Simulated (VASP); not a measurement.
# I (Fmmm) in VASP: settings compared

Aim: see how the results for I move with the level of theory and the settings. Levels: RPBE+D4, revPBE+D4. Tasks: single point.

Everything below comes from runs of VASP 6.6.1. Logs are shortened: lines on timing, memory, paths and dates and some standing lists are left out, and cuts for length are marked.

## 1. The cell of the first run

The typed cell holds 1 atom: a = 4.133 Å, b = 4.132 Å, c = 3.187 Å, α = 67.33°, β = 67.30°, γ = 45.37°.

## 2. Single point, RPBE+D4

INCAR reads:

```
SYSTEM = I
  PREC = Accurate
  ENCUT = 520
  EDIFF = 1E-6
  ISMEAR = -1
  SIGMA = 0.05
  LREAL = .False.
  LASPH = .True.
  NELM = 100
  ALGO = Fast
  ISIF = 2
  LWAVE = .False.
  LCHARG = .False.
  GGA = RP
  IVDW = 13
  NBANDS = 10
```

KPOINTS reads:

```
Automatic mesh
0
Gamma
  9 9 9
  0 0 0
```

POSCAR reads:

```
I
1.0
    0.0000000000      2.2548629218      3.4636703781
    2.2528208942      0.0000000000      3.4636703781
    2.2528208942      2.2548629218      0.0000000000
I
1
Direct
    0.0000000000      0.0000000000      0.0000000000
```

Potentials or basis: VASP PAW PBE potentials, release 64 (I).

Launch:

```
cat potpaw_PBE.64/I/POTCAR > POTCAR
mpirun -np 1 vasp_std > vasp.out
```

OUTCAR:

```text
SYSTEM = I
   PREC = Accurate
   ENCUT = 520
   EDIFF = 1E-6
   ISMEAR = -1
   LREAL = .False.
   LASPH = .True.
   NELM = 100
   ISIF = 2
   GGA = RP
   IVDW = 13

 ion  position               nearest neighbor table
   1  0.000  0.000  0.000-

  LATTYP: Found a face centered orthorhombic cell.
 ALAT       =     4.5056417884
 B/A-ratio  =     1.0009064314
 C/A-ratio  =     1.5374814691

  Lattice vectors:

 A1 = (   0.0000000000,   2.2548629218,   3.4636703781)
 A2 = (   2.2528208942,   0.0000000000,   3.4636703781)
 A3 = (   2.2528208942,   2.2548629218,   0.0000000000)

Analysis of symmetry for initial positions (statically):
=====================================================================
 Subroutine PRICEL returns:
 Original cell was already a primitive cell.

 Routine SETGRP: Setting up the symmetry group for a
 face centered orthorhombic supercell.

 Subroutine GETGRP returns: Found  8 space group operations
 (whereof  8 operations were pure point group operations)
 out of a pool of  8 trial point group operations.

The static configuration has the point symmetry D_2h.

Analysis of symmetry for dynamics (positions and initial velocities):
=====================================================================
 Subroutine PRICEL returns:
 Original cell was already a primitive cell.

 Routine SETGRP: Setting up the symmetry group for a
 face centered orthorhombic supercell.

 Subroutine GETGRP returns: Found  8 space group operations
 (whereof  8 operations were pure point group operations)
 out of a pool of  8 trial point group operations.

The dynamic configuration has the point symmetry D_2h.

 Subroutine INISYM returns: Found  8 space group operations
 (whereof  8 operations are pure point group operations),
 and found     1 'primitive' translations

----------------------------------------------------------------------------------------

                                     Primitive cell

  volume of cell :      35.1895

  direct lattice vectors                    reciprocal lattice vectors
     0.000000000  2.254862922  3.463670378    -0.221943964  0.221742969  0.144355538
     2.252820894  0.000000000  3.463670378     0.221943964 -0.221742969  0.144355538
     2.252820894  2.254862922  0.000000000     0.221943964  0.221742969 -0.144355538

  length of vectors
     4.132967370  4.131853636  3.187414121     0.345351399  0.345351399  0.345351399

  position of ions in fractional coordinates (direct lattice)
     0.000000000  0.000000000  0.000000000

  ion indices of the primitive-cell ions
   primitive index   ion index
                 1           1

----------------------------------------------------------------------------------------

 KPOINTS: Automatic mesh

Automatic generation of k-mesh.
 Grid dimensions read from file:
 generate k-points for:    9    9    9

 Generating k-lattice:

  Cartesian coordinates                     Fractional coordinates (reciprocal lattice)
    -0.024660440  0.024638108  0.016039504     0.111111111 -0.000000000 -0.000000000
     0.024660440 -0.024638108  0.016039504    -0.000000000  0.111111111  0.000000000
     0.024660440  0.024638108 -0.016039504     0.000000000  0.000000000  0.111111111

  Length of vectors
     0.038372378  0.038372378  0.038372378

  Shift w.r.t. Gamma in fractional coordinates (k-lattice)
     0.000000000  0.000000000  0.000000000

 Subroutine IBZKPT returns following result:
 ===========================================

 Found    125 irreducible k-points:

 Following reciprocal coordinates:
            Coordinates               Weight
  0.000000  0.000000  0.000000      1.000000
  0.111111  0.000000  0.000000      8.000000
  0.222222 -0.000000  0.000000      8.000000
  0.333333  0.000000  0.000000      8.000000
  0.444444 -0.000000  0.000000      8.000000
  0.111111  0.111111  0.000000      2.000000
[... 16 lines left out ...]
 -0.333333  0.333333 -0.000000      4.000000
  0.444444  0.444444  0.000000      2.000000
 [... further k-points ...]
   k-points           NKPTS =    125   k-points in BZ     NKDIM =    125   number of bands    NBANDS=     10
   number of dos      NEDOS =    301   number of ions     NIONS =      1
   total plane-waves  NPLWV =  24576
   dimension x,y,z NGX =    32 NGY =   32 NGZ =   24
   dimension x,y,z NGXF=    64 NGYF=   64 NGZF=   48
   ions per type =               1
   NGX,Y,Z   is equivalent  to a cutoff of  12.87, 12.88, 12.52 a.u.
   NGXF,Y,Z  is equivalent  to a cutoff of  25.74, 25.75, 25.04 a.u.
 SYSTEM =  I
   PREC   = accura    normal or accurate (medium, high low for compatibility)
   ISTART =      0    job   : 0-new  1-cont  2-samecut
   ICHARG =      2    charge: 1-file 2-atom 10-const
   ISPIN  =      1    spin polarized calculation?
   LNONCOLLINEAR =      F non collinear calculations
   LSORBIT =      F    spin-orbit coupling
   LASPH  =      T    aspherical Exc in radial PAW
   ENCUT  =  520.0 eV  38.22 Ry    6.18 a.u.   7.68  7.68  5.93*2*pi/ulx,y,z
   NELM   =    100;   NELMIN=  2; NELMDL= -5     # of ELM steps
   EDIFF  = 0.1E-05   stopping-criterion for ELM
   LREAL  =      F    real-space projection
   EDIFFG = 0.1E-04   stopping-criterion for IOM
   NSW    =      0    number of steps for IOM
   IBRION =     -1    ionic relax: 0-MD 1-quasi-New 2-CG
   NFREE  =      0    steps in history (QN), initial steepest desc. (CG)
   ISIF   =      2    stress and relaxation
   ISYM   =      2    0-nonsym 1-usesym 2-fastsym
   POTIM  = 0.5000    time-step for ionic-motion
   TEBEG  =    0.0;   TEEND  =   0.0 temperature during run
   PSTRESS=    0.0 pullay stress
   NELECT =       7.0000    total number of electrons
   NUPDOWN=      -1.0000    fix difference up-down
   EMIN   =  10.00;   EMAX   =-10.00  energy-range for DOS
   EFERMI =   0.00;   METHOD = LEGACY
   ISMEAR =    -1;   SIGMA  =   0.05  broadening in eV -4-tet -1-fermi 0-gaus
   EFERMI_NEDOS =   21; number of points for ismear=-14 and -15
   IALGO  =     68    algorithm
   IMIX   =      4    mixing-type and parameters
     AMIX     =   0.40;   BMIX     =  1.00
     AMIX_MAG =   1.60;   BMIX_MAG =  1.00
  volume/ion in A,a.u.               =      35.19       237.47
  Fermi-wavevector in a.u.,A,eV,Ry     =   0.955659  1.805934 12.425991  0.913285
  Thomas-Fermi vector in A             =   2.084517
   LORBIT       =      0    0 simple, 1 ext, 2 COOP (PROOUT), +10 PAW based schemes
   GGA     = RP    functional components
   LHFCALC =     F    Hartree Fock is set to
   AEXX    =    0.0000 exact exchange contribution
   IVDW    =    13    specifies the selected vdW correction
   LEPSILON=     F    determine dielectric tensor
   LRPA    =     F    only Hartree local field effects (RPA)
 non-spin polarized calculation
 RMM-DIIS sequential band-by-band and
  energy-cutoff  :      520.00
  volume of cell :       35.19
 maximum number of plane-waves:       965
   NGX = 15   NGY = 15   NGZ = 11

 number of electron       7.0000000 magnetization

 Free energy of the ion-electron system (eV)
  ---------------------------------------------------
  ext. energy  EPLUGINS =         0.00000000
  ---------------------------------------------------
  free energy    TOTEN  =        -0.98660636 eV

  energy without entropy =       -0.98103406  energy(sigma->0) =       -0.98382021

 E-fermi :   5.0667     XC(G=0):  -8.8203

 val. band max:        5.0110075925   @ k =  -0.1111  -0.0000   0.1111
 cond. band min:       5.0832928576   @ k =   0.0000   0.1111   0.1111
 fundamental gap:      0.0722852651
 Fermi energy:         5.0667148185

 k-point     1 :       0.0000    0.0000    0.0000
  band No.  band energies     occupation
      1      -9.2063      2.00000
      2       3.7622      2.00000
      3       6.1233      0.00000
      4       6.1266      0.00000
      5      10.5240      0.00000
      6      12.6190      0.00000
      7      13.7889      0.00000
      8      16.8732      0.00000
      9      16.8776      0.00000
     10      17.3671      0.00000

 k-point     2 :       0.1111    0.0000    0.0000
  band No.  band energies     occupation
      1      -9.0567      2.00000
      2       3.6520      2.00000
      3       4.9776      1.71188
      4       6.2061      0.00000
      5      10.9429      0.00000
      6      13.0871      0.00000
      7      14.5426      0.00000
      8      14.9434      0.00000
      9      17.0990      0.00000
     10      17.9010      0.00000

 k-point     3 :       0.2222   -0.0000    0.0000
  band No.  band energies     occupation
      1      -8.6356      2.00000
      2       2.7088      2.00000
      3       3.6191      2.00000
      4       6.4242      0.00000
      5      11.3646      0.00000
      6      13.3983      0.00000
      7      13.6298      0.00000
      8      17.4093      0.00000
      9      17.6937      0.00000
     10      18.7696      0.00000

 k-point     4 :       0.3333    0.0000    0.0000
  band No.  band energies     occupation
      1      -8.0521      2.00000
      2       0.8415      2.00000
      3       3.4084      2.00000
      4       6.6983      0.00000
      5      10.5599      0.00000
      6      13.8820      0.00000
      7      14.8362      0.00000
      8      17.3978      0.00000
      9      18.3557      0.00000
     10      19.0962      0.00000

 k-point     5 :       0.4444   -0.0000    0.0000
  band No.  band energies     occupation
      1      -7.5718      2.00000
      2      -0.3406      2.00000
      3       3.3253      2.00000
      4       6.8963      0.00000
      5       9.9228      0.00000
      6      14.3362      0.00000
      7      16.6157      0.00000
      8      16.6624      0.00000
      9      17.7593      0.00000
     10      20.2768      0.00000

 k-point     6 :       0.1111    0.1111    0.0000
  band No.  band energies     occupation
      1      -9.1453      2.00000
      2       3.1735      2.00000
      3       6.0575      0.00000
      4       6.0609      0.00000
      5      11.4019      0.00000
      6      12.4643      0.00000
      7      13.4503      0.00000
      8      17.1871      0.00000
      9      17.1913      0.00000
     10      18.0222      0.00000
[... 183 lines left out ...]
 k-point    21 :       0.4444    0.3333   -0.0000
  band No.  band energies     occupation
      1      -8.5741      2.00000
      2       0.7441      2.00000
      3       4.5030      1.99997
      4       5.7798      0.00000
      5      12.0584      0.00000
      6      13.3860      0.00000
      7      16.3494      0.00000
      8      19.4351      0.00000
      9      20.1862      0.00000
     10      21.7764      0.00000

 k-point    22 :      -0.4444    0.3333   -0.0000
  band No.  band energies     occupation
      1      -8.1859      2.00000
      2       0.9587      2.00000
      3       2.4271      2.00000
      4       6.0534      0.00000
      5      12.4240      0.00000
      6      14.9912      0.00000
      7      16.2131      0.00000
      8      19.4128      0.00000
      9      19.8553      0.00000
     10      20.8834      0.00000

 k-point    23 :      -0.3333    0.3333   -0.0000
  band No.  band energies     occupation
      1      -7.7439      2.00000
      2       0.6535      2.00000
      3       1.6043      2.00000
      4       6.4628      0.00000
      5      13.0724      0.00000
      6      13.5643      0.00000
      7      16.3441      0.00000
      8      17.8836      0.00000
      9      19.3286      0.00000
     10      20.8969      0.00000

 k-point    24 :       0.4444    0.4444    0.0000
  band No.  band energies     occupation
      1      -8.6390      2.00000
      2       0.3670      2.00000
      3       5.6242      0.00003
      4       5.6281      0.00003
      5      11.6457      0.00000
      6      12.0660      0.00000
      7      17.9798      0.00000
      8      20.9443      0.00000
      9      20.9453      0.00000
     10      22.4127      0.00000

 [... further k-points ...]

------------------------ aborting loop because EDIFF is reached ----------------------------------------

  DFT-D4 for vdW energy calculation

  Edisp (eV):   -0.76957

  FORCE on cell =-STRESS in cart. coord.  units (eV):
  Direction    XX          YY          ZZ          XY          YZ          ZX
  --------------------------------------------------------------------------------------
  -------------------------------------------------------------------------------------
  Total      -0.01570    -0.01636    -0.00032    -0.00000     0.00000     0.00000
  in kB      -0.71470    -0.74507    -0.01458    -0.00000     0.00000     0.00000
  external pressure =       -0.49 kB  Pullay stress =        0.00 kB

 VOLUME and BASIS-vectors are now :
 -----------------------------------------------------------------------------
  energy-cutoff  :      520.00
  volume of cell :       35.19
      direct lattice vectors                 reciprocal lattice vectors
     0.000000000  2.254862922  3.463670378    -0.221943964  0.221742969  0.144355538
     2.252820894  0.000000000  3.463670378     0.221943964 -0.221742969  0.144355538
     2.252820894  2.254862922  0.000000000     0.221943964  0.221742969 -0.144355538

 POSITION                                       TOTAL-FORCE (eV/Angst)
 -----------------------------------------------------------------------------------
      0.00000      0.00000      0.00000         0.000000      0.000000      0.000000
 -----------------------------------------------------------------------------------
    total drift:                                0.000000      0.000000     -0.000000

  FREE ENERGIE OF THE ION-ELECTRON SYSTEM (eV)
  ---------------------------------------------------
  free  energy   TOTEN  =        -1.7561750608 eV

  energy  without entropy=       -1.7506027680  energy(sigma->0) =       -1.75338891
```

Wall time 54 s (1 thread of Oxide Virtual Turin-like, shared host); peak memory 0.14 GiB.

Results:

| Quantity | Value |
| --- | --- |
| Free energy | -1.7562 eV |
| Pressure | 0.0 GPa |
| Band gap on the k mesh | zero (an odd number of electrons rules out a gap without spin polarisation) |
| Dispersion energy per atom | -0.770 eV |

Levels at points of the mesh, in eV from the Fermi level:
```csv
k point,band 1,band 2,band 3,band 4,band 5,band 6,band 7,band 8
"(0.00, 0.00, 0.00)",-14.27,-1.30,1.06,1.06,5.46,7.55,8.72,11.81
```

Caveat: the PAW data sets were made with another functional, which shifts forces and pressure a little; spin-orbit coupling is left out, which moves the levels of the heavy elements; an odd number of electrons without spin polarisation forces a metal; a magnetic or distorted state may lie lower.

## 3. Single point, revPBE+D4

This run uses another cell than the first one, of 36.24 Å³/atom.

INCAR reads:

```
SYSTEM = I
PREC = Accurate
ENCUT = 520
EDIFF = 1E-6
ISMEAR = -1
SIGMA = 0.05
LREAL = .FALSE.
LASPH = .TRUE.
NELM = 100
ALGO = Fast
ISIF = 2
LWAVE = .FALSE.
LCHARG = .FALSE.
GGA = RE
IVDW = 13
NBANDS = 10
```

KPOINTS reads:

```
Automatic mesh
0
G
  9 9 9
  0 0 0
```

POSCAR reads:

```
I
1.0
    0.0000000000      2.2652261921      3.5521619240
    2.2516841017      0.0000000000      3.5521619240
    2.2516841017      2.2652261921      0.0000000000
I
1
Direct
    0.0000000000      0.0000000000      0.0000000000
```

Potentials or basis: VASP PAW PBE potentials, release 64 (I).

Launch:

```
cat potpaw_PBE.64/I/POTCAR > POTCAR
mpirun -np 1 vasp_std > vasp.out
```

Run time: 52 s. Hardware: 1 thread of Oxide Virtual Turin-like, shared host; peak memory 0.15 GiB.

The run converged. Its results:

| Item | Value |
| --- | --- |
| Free energy | -1.6995 eV |
| Pressure | -0.1 GPa |
| Band gap on the k mesh | zero (an odd number of electrons rules out a gap without spin polarisation) |
| Dispersion energy per atom | -0.659 eV |

Stress tensor (GPa, compression positive):
```
-0.08  0.00  0.00
 0.00 -0.08  0.00
 0.00  0.00  0.01
```

Levels at points of the mesh, in eV from the Fermi level:
```
           k point  band 1  band 2  band 3  band 4  band 5  band 6  band 7  band 8
(0.00, 0.00, 0.00)  -14.18   -1.46    1.01    1.03    5.22    7.52    8.60   11.90
```

Caveat: the PAW data sets were made with another functional, which shifts forces and pressure a little; spin-orbit coupling is left out, which moves the levels of the heavy elements; an odd number of electrons without spin polarisation forces a metal; a magnetic or distorted state may lie lower.

The gap in the log of VASP goes by the Fermi energy; the results here count the filled bands.